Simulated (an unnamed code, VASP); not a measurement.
**Mn in VASP and in the unnamed code**

Contents of INCAR:

```
SYSTEM = Mn
ALGO     = Normal         ! electronic algorithm
EDIFF    = 1E-7           ! SCF threshold, eV
ENCUT    = 520            ! plane-wave cutoff, eV
GGA      = PS             ! functional
ISIF     = 2              ! what is computed and relaxed
ISMEAR   = -1             ! smearing method
LASPH    = .True.         ! aspherical terms in the spheres
LCHARG   = .False.        ! write CHGCAR
LREAL    = .False.        ! projectors in reciprocal space
LWAVE    = .False.        ! write WAVECAR
NBANDS   = 34             ! bands
NELM     = 100            ! most SCF steps
PREC     = Accurate       ! precision mode
SIGMA    = 0.1            ! smearing width, eV
```

KPOINTS

```
k-points
0
Gamma
  16 16 5
  0 0 0
```

Contents of POSCAR:

```
Mn
1.0
    2.4873527153      0.0000000000      0.0000000000
   -1.2436763576      2.1541106397      0.0000000000
    0.0000000000      0.0000000000      8.0218316131
Mn
4
Direct
    1.0000000000      0.0000000000      1.0000000000
    1.0000000000      0.0000000000      0.5000000000
    0.3333333333      0.6666666667      0.2500000000
    0.6666666667      0.3333333333      0.7500000000
```

Input for the unnamed code:

```yaml
crystal:
  lattice:
    - [2.4873527153, 0.0, 0.0]
    - [-1.2436763576, 2.1541106397, 0.0]
    - [0.0, 0.0, 8.0218316131]
  atoms:
    - { symbol: Mn, position: [1.0, 0.0, 1.0] }
    - { symbol: Mn, position: [1.0, 0.0, 0.5] }
    - { symbol: Mn, position: [0.3333333333, 0.6666666667, 0.25] }
    - { symbol: Mn, position: [0.6666666667, 0.3333333333, 0.75] }
hamiltonian:
  xc: pbesol
  pseudopotentials:
    kind: paw
    paw:
      Mn: "pseudopotentials/Mn.paw"
basis:
  ecutwfc: 420
  fft_grid_basis: typed
kpoints:
  mp_grid: { grid: [16, 16, 5], shift: [0, 0, 0] }
magnetization:
  spin_polarized: false
scf:
  occupations: { method: fermi_dirac, width: 0.1 }
  lower_state_search: "off"
output:
  stress: true
```

Alike in both runs: task single point; functional PBEsol; k mesh 16 × 16 × 5; occupations fermi-dirac, width 0.1 eV; no spin polarisation.

|  | VASP | unnamed code |
| --- | --- | --- |
| version | VASP 6.6.1 | unnamed code |
| potentials or method | VASP PAW PBE potentials, release 64 (Mn_pv) | plane waves (420 eV) with PAW, scalar-relativistic |
| plane-wave cutoff (eV) | 520 | 420 |
| valence electrons in the cell | 52 | 60 |

|  | VASP | unnamed code | unnamed code less VASP |
| --- | --- | --- | --- |
| pressure (GPa) | -11.1 | -11.1 | +0.05 |
| traceless stress, the component that is largest in VASP (GPa) | -0.10 | -0.02 | +0.084 |

VASP's potentials were made for PBE, not for PBEsol, and the unnamed code warns of the same on its side. The functional is the same, so the differences come from potentials, cutoffs and numerics. VASP's potentials hold 52 valence electrons a cell and the unnamed code's 60, so a difference there can come from the potentials and not from the codes.

Time and hardware:

|  | VASP | unnamed code |
| --- | --- | --- |
| wall time | not given | 5.3 s |
| run on | 1 core | 2 threads |
| processor | Intel Xeon 8259CL | Arm Neoverse V1 |
| launch command | `mpirun -np 1 vasp_std > vasp.out` | not recorded |

Each run was timed once on a shared host, so it is rough. A run may also have computed things that aren't shown. The unnamed code was a development build.
